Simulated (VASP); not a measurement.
# W (C2/m) in VASP: single point with PBEsol

Aim: the single point of W with PBEsol.

Program: VASP 6.6.1. These are calculated values, not measurements. Logs are shortened: lines on timing, memory, paths and dates and some standing lists are left out, and cuts for length are marked.

## Step 1: The cell of the first run

Symmetry: C2/m, No. 12, monoclinic system. The conventional cell has a = 3.154 Å, b = 4.461 Å, c = 8.927 Å, α = 90.00°, β = 92.02°, γ = 90.00°. W (site symmetry m) has 14 W at 2.56 to 3.17 Å within 3.4 Å. Within 3.6 Å of W (site symmetry m) lie 14 W at 2.73 to 3.15 Å.

## Step 2: Single point, PBEsol (the part above a cut slid along it)

INCAR

```
SYSTEM = W
ALGO = Fast ; EDIFF = 1E-6
ENCUT = 520 ; GGA = PS
ISIF = 2 ; ISMEAR = 0
KPAR = 4 ; LASPH = .TRUE.
LCHARG = .TRUE. ; LREAL = .FALSE.
LVHAR = .TRUE. ; LWAVE = .FALSE.
NBANDS = 36 ; NELM = 100
PREC = Accurate ; SIGMA = 0.15
```

KPOINTS

```
k-points
0
G
  23 23 7
  0 0 0
```

POSCAR

```
W
1.0
   -1.5771801388      1.5771801388     -1.5771801388
   -1.5771801388     -1.5771801388      1.5771801388
   -0.3154360278      6.3087205550      6.3087205550
W
4
Direct
   -0.0875000000     -0.0875000000      0.8750000000
    0.4875000000      0.4875000000      0.1250000000
   -0.0375000000     -0.0375000000      0.3750000000
    0.4375000000      0.4375000000      0.6250000000
```

Potentials or basis: VASP PAW PBE potentials, release 64 (W_sv).

Command:

```
$ cat potpaw_PBE.64/W_sv/POTCAR > POTCAR
$ mpirun -np 4 vasp_std > vasp.out
```

OUTCAR:

```text
SYSTEM = W
   EDIFF = 1E-6
   ENCUT = 520
   GGA = PS
   ISIF = 2
   ISMEAR = 0
   LASPH = .TRUE.
   LREAL = .FALSE.
   NELM = 100
   PREC = Accurate

 ion  position               nearest neighbor table
   1  0.913  0.913  0.875-   2 2.56   4 2.73   4 2.73   2 2.93   4 3.15   4 3.15   2 3.17   2 3.17

   2  0.487  0.487  0.125-   1 2.56   3 2.73   3 2.73   1 2.93   3 3.15   3 3.15   1 3.17   1 3.17

   3  0.962  0.962  0.375-   2 2.73   4 2.73   4 2.73   2 2.73   2 3.15   4 3.15   4 3.15   2 3.15

   4  0.438  0.438  0.625-   3 2.73   1 2.73   3 2.73   1 2.73   3 3.15   1 3.15   1 3.15   3 3.15

  LATTYP: Found a base centered monoclinic cell.
 ALAT       =     3.1543602776
 B/A-ratio  =     1.4142135624
 C/A-ratio  =     2.8301943395
 COS(beta)  =    -0.0353332627

  Lattice vectors:

 A1 = (   1.5771801388,  -1.5771801388,   1.5771801388)
 A2 = (   1.5771801388,   1.5771801388,  -1.5771801388)
 A3 = (  -0.3154360278,   6.3087205550,   6.3087205550)

Analysis of symmetry for initial positions (statically):
=====================================================================
 Subroutine PRICEL returns:
 Original cell was already a primitive cell.

 Routine SETGRP: Setting up the symmetry group for a
 base centered monoclinic supercell.

 Subroutine GETGRP returns: Found  4 space group operations
 (whereof  2 operations were pure point group operations)
 out of a pool of  4 trial point group operations.

The static configuration has the point symmetry C_1h.
 The point group associated with its full space group is C_2h.

Analysis of symmetry for dynamics (positions and initial velocities):
=====================================================================
 Subroutine PRICEL returns:
 Original cell was already a primitive cell.

 Routine SETGRP: Setting up the symmetry group for a
 base centered monoclinic supercell.

 Subroutine GETGRP returns: Found  4 space group operations
 (whereof  2 operations were pure point group operations)
 out of a pool of  4 trial point group operations.

The dynamic configuration has the point symmetry C_1h.
 The point group associated with its full space group is C_2h.

 Subroutine INISYM returns: Found  4 space group operations
 (whereof  2 operations are pure point group operations),
 and found     1 'primitive' translations

----------------------------------------------------------------------------------------

                                     Primitive cell

  volume of cell :      62.7717

  direct lattice vectors                    reciprocal lattice vectors
    -1.577180139  1.577180139 -1.577180139    -0.317021492  0.150585208 -0.166436283
    -1.577180139 -1.577180139  1.577180139    -0.317021492 -0.166436283  0.150585208
    -0.315436028  6.308720555  6.308720555     0.000000000  0.079255373  0.079255373

  length of vectors
     2.731756133  2.731756133  8.927452602     0.388432192  0.388432192  0.112084023

  position of ions in fractional coordinates (direct lattice)
     0.912500000  0.912500000  0.875000000
     0.487500000  0.487500000  0.125000000
     0.962500000  0.962500000  0.375000000
     0.437500000  0.437500000  0.625000000

  ion indices of the primitive-cell ions
   primitive index   ion index
                 1           1
                 2           2
                 3           3
                 4           4

----------------------------------------------------------------------------------------

 KPOINTS: k-points

Automatic generation of k-mesh.
 Grid dimensions read from file:
 generate k-points for:   23   23    7

 Generating k-lattice:

  Cartesian coordinates                     Fractional coordinates (reciprocal lattice)
    -0.013783543  0.006547183 -0.007236360     0.043478261 -0.000000000 -0.000000000
    -0.013783543 -0.007236360  0.006547183    -0.000000000  0.043478261 -0.000000000
     0.000000000  0.011322196  0.011322196     0.000000000  0.000000000  0.142857143

  Length of vectors
     0.016888356  0.016888356  0.016012003

  Shift w.r.t. Gamma in fractional coordinates (k-lattice)
     0.000000000  0.000000000  0.000000000

 Subroutine IBZKPT returns following result:
 ===========================================

 Found    972 irreducible k-points:

 Following reciprocal coordinates:
            Coordinates               Weight
  0.000000  0.000000  0.000000      1.000000
  0.043478 -0.000000  0.000000      4.000000
  0.086957  0.000000  0.000000      4.000000
  0.130435  0.000000  0.000000      4.000000
  0.173913  0.000000 -0.000000      4.000000
  0.217391 -0.000000 -0.000000      4.000000
[... 16 lines left out ...]
  0.478261  0.043478  0.000000      4.000000
 -0.478261  0.043478  0.000000      4.000000
 [... further k-points ...]
   k-points           NKPTS =    972   k-points in BZ     NKDIM =    972   number of bands    NBANDS=     36
   number of dos      NEDOS =    301   number of ions     NIONS =      4
   total plane-waves  NPLWV =  28000
   dimension x,y,z NGX =    20 NGY =   20 NGZ =   70
   dimension x,y,z NGXF=    40 NGYF=   40 NGZF=  140
   ions per type =               4
   NGX,Y,Z   is equivalent  to a cutoff of  12.17, 12.17, 13.04 a.u.
   NGXF,Y,Z  is equivalent  to a cutoff of  24.34, 24.34, 26.07 a.u.
 SYSTEM =  W
   PREC   = accura    normal or accurate (medium, high low for compatibility)
   ISTART =      0    job   : 0-new  1-cont  2-samecut
   ICHARG =      2    charge: 1-file 2-atom 10-const
   ISPIN  =      1    spin polarized calculation?
   LNONCOLLINEAR =      F non collinear calculations
   LSORBIT =      F    spin-orbit coupling
   LASPH  =      T    aspherical Exc in radial PAW
   ENCUT  =  520.0 eV  38.22 Ry    6.18 a.u.   5.08  5.08 16.60*2*pi/ulx,y,z
   NELM   =    100;   NELMIN=  2; NELMDL= -5     # of ELM steps
   EDIFF  = 0.1E-05   stopping-criterion for ELM
   LREAL  =      F    real-space projection
   EDIFFG = 0.1E-04   stopping-criterion for IOM
   NSW    =      0    number of steps for IOM
   IBRION =     -1    ionic relax: 0-MD 1-quasi-New 2-CG
   NFREE  =      0    steps in history (QN), initial steepest desc. (CG)
   ISIF   =      2    stress and relaxation
   ISYM   =      2    0-nonsym 1-usesym 2-fastsym
   POTIM  = 0.5000    time-step for ionic-motion
   TEBEG  =    0.0;   TEEND  =   0.0 temperature during run
   PSTRESS=    0.0 pullay stress
   NELECT =      56.0000    total number of electrons
   NUPDOWN=      -1.0000    fix difference up-down
   EMIN   =  10.00;   EMAX   =-10.00  energy-range for DOS
   EFERMI =   0.00;   METHOD = LEGACY
   ISMEAR =     0;   SIGMA  =   0.15  broadening in eV -4-tet -1-fermi 0-gaus
   EFERMI_NEDOS =   21; number of points for ismear=-14 and -15
   IALGO  =     68    algorithm
   IMIX   =      4    mixing-type and parameters
     AMIX     =   0.40;   BMIX     =  1.00
     AMIX_MAG =   1.60;   BMIX_MAG =  1.00
  volume/ion in A,a.u.               =      15.69       105.90
  Fermi-wavevector in a.u.,A,eV,Ry     =   1.575976  2.978162 33.792787  2.483700
  Thomas-Fermi vector in A             =   2.676879
   LORBIT       =      0    0 simple, 1 ext, 2 COOP (PROOUT), +10 PAW based schemes
   GGA     = PS    functional components
   LHFCALC =     F    Hartree Fock is set to
   AEXX    =    0.0000 exact exchange contribution
   IVDW    =     0    specifies the selected vdW correction
   LEPSILON=     F    determine dielectric tensor
   LRPA    =     F    only Hartree local field effects (RPA)
 non-spin polarized calculation
 RMM-DIIS sequential band-by-band and
 Gauss-broadening in eV      SIGMA  =   0.15
  energy-cutoff  :      520.00
  volume of cell :       62.77
 maximum number of plane-waves:      1716
   NGX = 11   NGY = 11   NGZ = 33

 number of electron      55.9999993 magnetization

 Free energy of the ion-electron system (eV)
  ---------------------------------------------------
  ext. energy  EPLUGINS =         0.00000000
  ---------------------------------------------------
  free energy    TOTEN  =       -55.07093166 eV

  energy without entropy =      -55.05230706  energy(sigma->0) =      -55.06161936

 E-fermi :  11.4192     XC(G=0): -13.8139

 val. band max:       11.4182242814   @ k =  -0.2174   0.4783   0.4286
 cond. band min:      11.4201644171   @ k =  -0.4348   0.4783   0.2857
 fundamental gap:      0.0019401356
 Fermi energy:        11.4191915305

 k-point     1 :       0.0000    0.0000    0.0000
  band No.  band energies     occupation
      1     -62.7097      2.00000
      2     -62.6395      2.00000
      3     -62.6324      2.00000
      4     -62.5588      2.00000
      5     -27.6317      2.00000
      6     -26.9969      2.00000
[... 28 lines left out ...]
     35      13.7477      0.00000
     36      13.8260      0.00000

 k-point     2 :       0.0435   -0.0000    0.0000
  band No.  band energies     occupation
      1     -62.7078      2.00000
      2     -62.6386      2.00000
      3     -62.6308      2.00000
      4     -62.5581      2.00000
      5     -27.6242      2.00000
      6     -27.0058      2.00000
[... 28 lines left out ...]
     35      13.6730      0.00000
     36      13.9014      0.00000

 k-point     3 :       0.0870    0.0000    0.0000
  band No.  band energies     occupation
      1     -62.7021      2.00000
      2     -62.6356      2.00000
      3     -62.6262      2.00000
      4     -62.5561      2.00000
      5     -27.6019      2.00000
      6     -27.0311      2.00000
[... 28 lines left out ...]
     35      13.5551      0.00000
     36      14.0542      0.00000
[... 742 lines left out ...]
 k-point    23 :       0.4783    0.0435    0.0000
  band No.  band energies     occupation
      1     -62.5846      2.00000
      2     -62.5705      2.00000
      3     -62.5683      2.00000
      4     -62.5310      2.00000
      5     -27.6249      2.00000
      6     -27.5663      2.00000
[... 28 lines left out ...]
     35      14.6937      0.00000
     36      15.0021      0.00000

 k-point    24 :      -0.4783    0.0435    0.0000
  band No.  band energies     occupation
      1     -62.5878      2.00000
      2     -62.5743      2.00000
      3     -62.5638      2.00000
      4     -62.5299      2.00000
      5     -27.6162      2.00000
      6     -27.5589      2.00000
[... 28 lines left out ...]
     35      14.8036      0.00000
     36      15.0892      0.00000

 [... further k-points ...]

------------------------ aborting loop because EDIFF is reached ----------------------------------------

  FORCE on cell =-STRESS in cart. coord.  units (eV):
  Direction    XX          YY          ZZ          XY          YZ          ZX
  --------------------------------------------------------------------------------------
  -------------------------------------------------------------------------------------
  Total        0.5329871      0.7735689      0.7735689      1.5140089      0.6191703      1.5140095
  in kB       13.6038989     19.7444790     19.7444790     38.6433813     15.8036286     38.6433974
  external PRESSURE =      17.6976190 kB  Pullay stress =       0.0000000 kB

 VOLUME and BASIS-vectors are now :
 -----------------------------------------------------------------------------
  energy-cutoff  :      520.00
  volume of cell :       62.77
      direct lattice vectors                 reciprocal lattice vectors
    -1.577180139  1.577180139 -1.577180139    -0.317021492  0.150585208 -0.166436283
    -1.577180139 -1.577180139  1.577180139    -0.317021492 -0.166436283  0.150585208
    -0.315436028  6.308720555  6.308720555     0.000000000  0.079255373  0.079255373

 POSITION                                       TOTAL-FORCE (eV/Angst)
 -----------------------------------------------------------------------------------
     -3.15436      5.52013      5.52013        -1.054693     -0.278720     -0.278720
     -1.57718      0.78859      0.78859         1.054693      0.278720      0.278720
     -3.15436      2.36577      2.36577         0.071089      0.068016      0.068016
     -1.57718      3.94295      3.94295        -0.071089     -0.068016     -0.068016
 -----------------------------------------------------------------------------------
    total drift:                                0.000000     -0.000000      0.000000

  FREE ENERGIE OF THE ION-ELECTRON SYSTEM (eV)
  ---------------------------------------------------
  free  energy   TOTEN  =       -55.0709316643 eV

  energy  without entropy=      -55.0523070602  energy(sigma->0) =      -55.06161936
```

It took 15 min on 4 MPI ranks of Oxide Virtual Turin-like, shared host; peak memory 1.4 GiB.

Results:

```yaml
Free_energy: -55.0709 eV
Pressure: 1.8 GPa
Largest_force: 1.126 eV/Å
Band_gap_on_the_k_mesh: zero (bands 28 and 29 overlap by 3.08 eV)
```

Forces in eV/Å, atoms in the order of the input:
```
W   -1.055 -0.279 -0.279
W    1.055  0.279  0.279
W    0.071  0.068  0.068
W   -0.071 -0.068 -0.068
```

Caveat: the cell differs from its parent crystal (the part above a cut slid along it); the PAW data sets were made with another functional, which shifts forces and pressure a little; spin-orbit coupling is left out, which moves the levels of the heavy elements.
